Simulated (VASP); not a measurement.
Crystal: Ti4B.

```xyz
5
Lattice="-2.5147 2.5147 2.5147 2.5147 -2.5147 2.5147 2.5147 2.5147 -2.5147" Properties=species:S:1:pos:R:3 pbc="T T T"
Ti    1.5554    1.5554    1.5554
Ti    0.9593    0.9593   -0.9593
Ti    0.9593   -0.9593    0.9593
Ti   -0.9593    0.9593    0.9593
B     0.0000    0.0000    0.0000
```

The cell was generated, and may not be a known phase.

- Program: VASP 6.6.1
- Task: relaxation of cell and atoms
- Functional: PBE
- Potentials or basis: VASP PAW PBE potentials, release 64 (Ti_sv, B)
- Cutoff: 600 eV
- k mesh: 6 × 6 × 6
- Occupations: gaussian, width 0.1 eV
- Spin: no spin polarisation

At the start: pressure 76.9 GPa; volume 12.72 Å³/atom.

**Question.** How do energy, volume and symmetry change on relaxing?

**Answer.** Over 11 steps the energy falls by 1979.2 meV/atom and the volume is 15.79 Å³/atom (+24.1 %); space group I-43m (No. 217, to 0.1 Å) before, Im-3m (No. 229, to 0.1 Å).

The path:
```
step  energy change (eV)  largest force (eV/Å)  pressure (GPa)  volume (Å³)
   1              0.0000               10.6413           76.87        63.61
   2             -3.6671                0.0071          -21.40       137.96
   3             -9.0132                0.7462          -11.70        93.21
   4             -9.1258                1.0129           -9.22        90.43
   5             -9.1648                1.4038           -5.65        87.10
   6             -9.1666                1.3352           -6.25        87.63
   7             -9.6141                0.9538           -1.19        81.51
   8             -9.7338                0.6390            4.87        76.64
   9             -9.8756                0.1983            0.16        79.13
  10             -9.8861                0.0867           -1.43        80.14
  11             -9.8960                0.0382            0.12        78.95
```

Final structure:
```
Ti B
1.0
    -2.70244    2.70244    2.70244
     2.70244   -2.70244    2.70244
     2.70244    2.70244   -2.70244
Ti B
4 1
Direct
  0.50890 0.50890 0.50890
  0.00000 0.00000 0.49110
  0.00000 0.49110 0.00000
  0.49110 0.00000 0.00000
  0.00000 0.00000 0.00000
```

Caveat: the volume moved by over 15 % at a fixed basis, so the end points are rough.

The PBE cell relaxation behind this (5 atoms in its input) took 4.3 min of wall time on one MPI rank of Intel Xeon Platinum 8559C (Emerald Rapids). The command was `mpirun -np 1 vasp_std > vasp.out`. The host was shared, so the time is rough.
